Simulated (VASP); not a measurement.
# AgRh4 (Im-3m) in VASP: a series of runs, part 2 of 2

VASP 6.6.1. Earlier steps stand in the parts before.

### Step 3. Relaxation of cell and atoms, PBE

This run uses another cell than the first one, of 14.60 Å³/atom.

Contents of INCAR:

```
SYSTEM = AgRh4
ALGO     = Fast           ! electronic algorithm
EDIFF    = 1E-6           ! SCF threshold, eV
EDIFFG   = -0.04          ! ionic threshold
ENCUT    = 600            ! plane-wave cutoff, eV
GGA      = PE             ! functional
IBRION   = 2              ! ionic algorithm
ISIF     = 3              ! what is computed and relaxed
ISMEAR   = 0              ! smearing method
LASPH    = .TRUE.         ! aspherical terms in the spheres
LCHARG   = .FALSE.        ! write CHGCAR
LREAL    = .FALSE.        ! projectors in reciprocal space
LWAVE    = .FALSE.        ! write WAVECAR
NELM     = 60             ! most SCF steps
NSW      = 90             ! ionic steps
PREC     = Accurate       ! precision mode
SIGMA    = 0.1            ! smearing width, eV
```

Contents of KPOINTS:

```
k-points
0
G
  6 6 6
  0 0 0
```

Contents of POSCAR:

```
AgRh4
1.0
   -2.6329190200      2.6329190200      2.6329190200
    2.6329190200     -2.6329190200      2.6329190200
    2.6329190200      2.6329190200     -2.6329190200
Ag Rh
1 4
Direct
    0.0000000000      0.0000000000      0.0000000000
    0.0000000000      0.0000000000      0.5000000000
    0.0000000000      0.5000000000      0.0000000000
    0.5000000000      0.0000000000      0.0000000000
    0.5000000000      0.5000000000      0.5000000000
```

Potentials or basis: VASP PAW PBE potentials, release 64 (Ag, Rh_pv).

The run is started by

```console
$ cat potpaw_PBE.64/Ag/POTCAR potpaw_PBE.64/Rh_pv/POTCAR > POTCAR
$ mpirun -np 1 vasp_std > vasp.out
```

OUTCAR:

```text
SYSTEM = AgRh4
   EDIFF = 1E-6
   EDIFFG = -0.04
   ENCUT = 600
   GGA = PE
   IBRION = 2
   ISIF = 3
   ISMEAR = 0
   LASPH = .TRUE.
   LREAL = .FALSE.
   NELM = 60
   NSW = 90
   PREC = Accurate

 ion  position               nearest neighbor table
   1  0.000  0.000  0.000-   2 2.28   3 2.28   4 2.28   5 2.28   2 2.28   3 2.28   4 2.28   5 2.28

   2  0.000  0.000  0.500-   1 2.28   1 2.28   4 2.63   5 2.63   3 2.63   3 2.63   4 2.63   5 2.63

   3  0.000  0.500  0.000-   1 2.28   1 2.28   4 2.63   5 2.63   2 2.63   2 2.63   5 2.63   4 2.63

   4  0.500  0.000  0.000-   1 2.28   1 2.28   3 2.63   5 2.63   5 2.63   2 2.63   2 2.63   3 2.63

   5  0.500  0.500  0.500-   1 2.28   1 2.28   3 2.63   4 2.63   4 2.63   3 2.63   2 2.63   2 2.63

  LATTYP: Found a body centered cubic cell.
 ALAT       =     5.2658380400

  Lattice vectors:

 A1 = (  -2.6329190200,   2.6329190200,   2.6329190200)
 A2 = (   2.6329190200,  -2.6329190200,   2.6329190200)
 A3 = (   2.6329190200,   2.6329190200,  -2.6329190200)

Analysis of symmetry for initial positions (statically):
=====================================================================
 Subroutine PRICEL returns:
 Original cell was already a primitive cell.

 Routine SETGRP: Setting up the symmetry group for a
 body centered cubic supercell.

 Subroutine GETGRP returns: Found 48 space group operations
 (whereof 48 operations were pure point group operations)
 out of a pool of 48 trial point group operations.

The static configuration has the point symmetry O_h .

Analysis of symmetry for dynamics (positions and initial velocities):
=====================================================================
 Subroutine PRICEL returns:
 Original cell was already a primitive cell.

 Routine SETGRP: Setting up the symmetry group for a
 body centered cubic supercell.

 Subroutine GETGRP returns: Found 48 space group operations
 (whereof 48 operations were pure point group operations)
 out of a pool of 48 trial point group operations.

The dynamic configuration has the point symmetry O_h .

[... 87 lines left out ...]
   ISTART =      0    job   : 0-new  1-cont  2-samecut
   ICHARG =      2    charge: 1-file 2-atom 10-const
   ISPIN  =      1    spin polarized calculation?
   LNONCOLLINEAR =      F non collinear calculations
   LSORBIT =      F    spin-orbit coupling
   LASPH  =      T    aspherical Exc in radial PAW
   ENCUT  =  600.0 eV  44.10 Ry    6.64 a.u.   9.11  9.11  9.11*2*pi/ulx,y,z
   NELM   =     60;   NELMIN=  2; NELMDL= -5     # of ELM steps
   EDIFF  = 0.1E-05   stopping-criterion for ELM
   LREAL  =      F    real-space projection
   EDIFFG = -.4E-01   stopping-criterion for IOM
   NSW    =     90    number of steps for IOM
   IBRION =      2    ionic relax: 0-MD 1-quasi-New 2-CG
   NFREE  =      1    steps in history (QN), initial steepest desc. (CG)
   ISIF   =      3    stress and relaxation
   ISYM   =      2    0-nonsym 1-usesym 2-fastsym
   POTIM  = 0.5000    time-step for ionic-motion
   TEBEG  =    0.0;   TEEND  =   0.0 temperature during run
   PSTRESS=    0.0 pullay stress
   NELECT =      71.0000    total number of electrons
   NUPDOWN=      -1.0000    fix difference up-down
   EMIN   =  10.00;   EMAX   =-10.00  energy-range for DOS
   EFERMI =   0.00;   METHOD = LEGACY
   ISMEAR =     0;   SIGMA  =   0.10  broadening in eV -4-tet -1-fermi 0-gaus
   EFERMI_NEDOS =   21; number of points for ismear=-14 and -15
   IALGO  =     68    algorithm
   IMIX   =      4    mixing-type and parameters
     AMIX     =   0.40;   BMIX     =  1.00
     AMIX_MAG =   1.60;   BMIX_MAG =  1.00
  volume/ion in A,a.u.               =      14.60        98.54
  Fermi-wavevector in a.u.,A,eV,Ry     =   1.621947  3.065036 35.793031  2.630714
  Thomas-Fermi vector in A             =   2.715641
   LORBIT       =      0    0 simple, 1 ext, 2 COOP (PROOUT), +10 PAW based schemes
   GGA     = PE    functional components
   LHFCALC =     F    Hartree Fock is set to
   AEXX    =    0.0000 exact exchange contribution
   IVDW    =     0    specifies the selected vdW correction
   LEPSILON=     F    determine dielectric tensor
   LRPA    =     F    only Hartree local field effects (RPA)
 conjugate gradient relaxation of ions
 non-spin polarized calculation
 RMM-DIIS sequential band-by-band and
 Gauss-broadening in eV      SIGMA  =   0.10
  energy-cutoff  :      600.00
  volume of cell :       73.01
 maximum number of plane-waves:      2491
   NGX = 19   NGY = 19   NGZ = 19

--------------------------------------- Ionic step        1  -------------------------------------------

 number of electron      71.0000013 magnetization

 Free energy of the ion-electron system (eV)
  ---------------------------------------------------
  ext. energy  EPLUGINS =         0.00000000
  ---------------------------------------------------
  free energy    TOTEN  =       -21.60501143 eV

  energy without entropy =      -21.56189237  energy(sigma->0) =      -21.58345190

 E-fermi :  10.7308     XC(G=0): -13.2890

 val. band max:       10.7267025921   @ k =   0.0000   0.0000   0.0000
 cond. band min:      10.7739614726   @ k =   0.3333   0.1667   0.1667
 fundamental gap:      0.0472588805
 Fermi energy:        10.7308301953
[... 1600 lines left out ...]
--------------------------------------- Ionic step        5  -------------------------------------------

 number of electron      70.9999965 magnetization

 Free energy of the ion-electron system (eV)
  ---------------------------------------------------
  ext. energy  EPLUGINS =         0.00000000
  ---------------------------------------------------
  free energy    TOTEN  =       -24.86316189 eV

  energy without entropy =      -24.80148803  energy(sigma->0) =      -24.83232496

 E-fermi :   6.8821     XC(G=0): -11.7574

 val. band max:        6.8800171778   @ k =   0.3333   0.1667   0.1667
 cond. band min:       6.8852426216   @ k =   0.3333   0.0000   0.0000
 fundamental gap:      0.0052254438
 Fermi energy:         6.8821331646
[... 750 lines left out ...]
  FREE ENERGIE OF THE ION-ELECTRON SYSTEM (eV)
  ---------------------------------------------------
  free  energy   TOTEN  =       -24.8631618920 eV

  energy  without entropy=      -24.8014880340  energy(sigma->0) =      -24.83232496

 reached required accuracy - stopping structural energy minimisation
```

OSZICAR:

```text
N       E                     dE             d eps       ncg     rms          rms(c)
DAV:   1     0.950271144911E+03    0.95027E+03   -0.46764E+04  1368   0.209E+03
DAV:   2     0.102249940068E+02   -0.94005E+03   -0.92144E+03  1408   0.615E+02
DAV:   3    -0.229792827359E+02   -0.33204E+02   -0.32065E+02  1452   0.120E+02
[... 74 lines left out ...]
RMM:   6    -0.248631358379E+02    0.30064E-03   -0.18166E-03  1359   0.240E-01    0.350E-02
RMM:   7    -0.248631641129E+02   -0.28275E-04   -0.54035E-04  1398   0.104E-01    0.144E-02
RMM:   8    -0.248631631542E+02    0.95869E-06   -0.65656E-05  1366   0.528E-02    0.846E-03
RMM:   9    -0.248631624023E+02    0.75188E-06   -0.20934E-05  1292   0.254E-02    0.524E-03
RMM:  10    -0.248631618920E+02    0.51034E-06   -0.49795E-06  1130   0.170E-02
   5 F= -.24863162E+02 E0= -.24832325E+02  d E =-.325815E+01
```

CONTCAR:

```text
AgRh4
   1.00000000000000
    -2.8668232512934000    2.8668232512934000    2.8668232512934000
     2.8668232512934000   -2.8668232512934000    2.8668232512934000
     2.8668232512934000    2.8668232512934000   -2.8668232512934000
  Ag              Rh
     1     4
Direct
     0.0000000000000000    0.0000000000000000    0.0000000000000000
     0.0000000000000000    0.0000000000000000    0.5000000000000000
     0.0000000000000000    0.5000000000000000    0.0000000000000000
     0.5000000000000000    0.0000000000000000    0.0000000000000000
     0.5000000000000000    0.5000000000000000    0.5000000000000000

  0.00000000E+00  0.00000000E+00  0.00000000E+00
  0.00000000E+00  0.00000000E+00  0.00000000E+00
  0.00000000E+00  0.00000000E+00  0.00000000E+00
  0.00000000E+00  0.00000000E+00  0.00000000E+00
  0.00000000E+00  0.00000000E+00  0.00000000E+00
```

Wall time 6.7 min (1 thread of Intel Xeon Platinum 8259CL at 2.50GHz (Skylake/Cascade Lake), shared host); peak memory 0.23 GiB.

Results:

- Free energy: -24.8632 eV
- Relaxed volume: 18.85 Å³/atom
- Relaxed cell: a = 4.965 Å, b = 4.965 Å, c = 4.965 Å, α = 109.47°, β = 109.47°, γ = 109.47°
- Space group after relaxing (to 0.1 Å): Im-3m (No. 229)
- Energy gained by relaxing: 651.6 meV/atom
- Ionic steps: 5
- Pressure after relaxing: 0.0 GPa
- Band gap on the k mesh: zero (an odd number of electrons rules out a gap without spin polarisation)

Step by step:
```
step  energy change (eV)  largest force (eV/Å)  pressure (GPa)  volume (Å³)
   1              0.0000                0.0000           63.70        73.01
   2              2.0835                0.0000          -17.28       153.13
   3             -3.2014                0.0000           -4.58        98.09
   4             -3.2501                0.0000           -1.81        95.68
   5             -3.2582                0.0000            0.02        94.25
```

Final structure:
```cif
data_structure
_symmetry_space_group_name_H-M 'P 1'
_symmetry_Int_Tables_number 1
_cell_length_a 4.9655
_cell_length_b 4.9655
_cell_length_c 4.9655
_cell_angle_alpha 109.471
_cell_angle_beta 109.471
_cell_angle_gamma 109.471
_cell_volume 94.25
loop_
_atom_site_label
_atom_site_type_symbol
_atom_site_fract_x
_atom_site_fract_y
_atom_site_fract_z
_atom_site_occupancy
Ag1 Ag 0.00000 0.00000 0.00000 1
Rh1 Rh 0.00000 0.00000 0.50000 1
Rh2 Rh 0.00000 0.50000 0.00000 1
Rh3 Rh 0.50000 0.00000 0.00000 1
Rh4 Rh 0.50000 0.50000 0.50000 1
```

Levels at points of the mesh, in eV from the Fermi level:
| k point | band 31 | band 32 | band 33 | band 34 | band 35 | band 36 | band 37 | band 38 | band 39 | band 40 |
| --- | --- | --- | --- | --- | --- | --- | --- | --- | --- | --- |
| (0.00, 0.00, 0.00) | -0.02 | -0.02 | 0.72 | 0.72 | 0.72 | 1.06 | 1.06 | 1.06 | 2.85 | 2.85 |
| (0.50, 0.00, 0.00) | -1.00 | -1.00 | -0.71 | -0.49 | -0.45 | -0.33 | -0.24 | -0.19 | 0.76 | 3.84 |
| (0.50, 0.50, 0.50) | -0.87 | -0.87 | -0.87 | -0.29 | 0.37 | 0.37 | 1.14 | 1.14 | 1.17 | 1.17 |

Caveat: the volume moved by over 15 % at a fixed basis, so the end points are rough.

### Step 4. Relaxation of cell and atoms, PBE

Contents of INCAR:

```
SYSTEM = AgRh4
PREC = Accurate
ENCUT = 600
EDIFF = 1E-7
ISMEAR = 0
SIGMA = 0.1
LREAL = .False.
LASPH = .True.
NELM = 80
ALGO = Fast
ISIF = 3
LWAVE = .False.
LCHARG = .False.
GGA = PE
IBRION = 2
NSW = 100
EDIFFG = -0.01
```

Contents of KPOINTS:

```
regular mesh
0
Gamma
  10 10 10
  0 0 0
```

Changes to POSCAR since step 3:

```diff
@@ -2,5 +2,5 @@
 1.0
-   -2.6329190200      2.6329190200      2.6329190200
-    2.6329190200     -2.6329190200      2.6329190200
-    2.6329190200      2.6329190200     -2.6329190200
+   -2.8673500267      2.8673500267      2.8673500267
+    2.8673500267     -2.8673500267      2.8673500267
+    2.8673500267      2.8673500267     -2.8673500267
 Ag Rh
```

The run is started by

```console
$ cat potpaw_PBE.64/Ag/POTCAR potpaw_PBE.64/Rh_pv/POTCAR > POTCAR
$ mpirun -np 1 vasp_std > vasp.out
```

Wall time 12 min (1 thread of Intel Xeon Platinum 8259CL at 2.50GHz (Skylake/Cascade Lake), shared host); peak memory 0.38 GiB.

Results (log left out):

```
Free energy                           : -24.9168 eV
Relaxed volume                        : 18.82 Å³/atom
Relaxed cell                          : a = 4.963 Å, b = 4.963 Å, c = 4.963 Å, α = 109.47°, β = 109.47°, γ = 109.47°
Space group after relaxing (to 0.1 Å) : Im-3m (No. 229)
Energy gained by relaxing             : 0.0 meV/atom
Ionic steps                           : 3
Pressure after relaxing               : 0.0 GPa
Band gap on the k mesh                : zero (an odd number of electrons rules out a gap without spin polarisation)
```

The path:
```tsv
step	energy change (eV)	largest force (eV/Å)	pressure (GPa)	volume (Å³)
1	0.0000	0.0000	-0.29	94.30
2	0.0001	0.0000	0.34	93.84
3	-0.0002	0.0000	0.00	94.08
```

Final structure:
```cif
data_structure
_symmetry_space_group_name_H-M 'P 1'
_symmetry_Int_Tables_number 1
_cell_length_a 4.9625
_cell_length_b 4.9625
_cell_length_c 4.9625
_cell_angle_alpha 109.471
_cell_angle_beta 109.471
_cell_angle_gamma 109.471
_cell_volume 94.08
loop_
_atom_site_label
_atom_site_type_symbol
_atom_site_fract_x
_atom_site_fract_y
_atom_site_fract_z
_atom_site_occupancy
Ag1 Ag 0.00000 0.00000 0.00000 1
Rh1 Rh 0.00000 0.00000 0.50000 1
Rh2 Rh 0.00000 0.50000 0.00000 1
Rh3 Rh 0.50000 0.00000 0.00000 1
Rh4 Rh 0.50000 0.50000 0.50000 1
```

Levels at points of the mesh, in eV from the Fermi level:
```tsv
k point	band 31	band 32	band 33	band 34	band 35	band 36	band 37	band 38	band 39	band 40
(0.00, 0.00, 0.00)	-0.02	-0.02	0.72	0.72	0.72	1.05	1.05	1.05	2.85	2.85
(0.50, 0.00, 0.00)	-1.01	-1.01	-0.73	-0.50	-0.46	-0.33	-0.25	-0.20	0.75	3.84
(0.50, 0.50, 0.50)	-0.88	-0.88	-0.88	-0.31	0.37	0.37	1.14	1.14	1.17	1.17
```

### Step 5. The runs side by side

```tsv
task	cell	k mesh	cutoff (eV)	gap on the mesh (eV)	pressure (GPa)	relaxed volume (Å³/atom)
single point	a = 4.965 Å, angles 109.5°, 5 atoms	10 × 10 × 10	520	none	-0.1	-
relaxation of cell and atoms	relaxed from a = 4.560 Å, angles 109.5°, 5 atoms	6 × 6 × 6	600	none	0.0	18.85
relaxation of cell and atoms	relaxed from a = 4.966 Å, angles 109.5°, 5 atoms	10 × 10 × 10	600	none	0.0	18.82
```

Alike in all rows: level PBE; potentials or basis VASP PAW PBE potentials, release 64 (Ag, Rh_pv); no spin polarisation; smearing gaussian 0.1 eV.

Caveats: the volume moved by over 15 % at a fixed basis, so the end points are rough (at least some runs).

Absolute energies hang on the potentials; compare differences alone.

The gap in the log of VASP goes by the Fermi energy; the results here count the filled bands.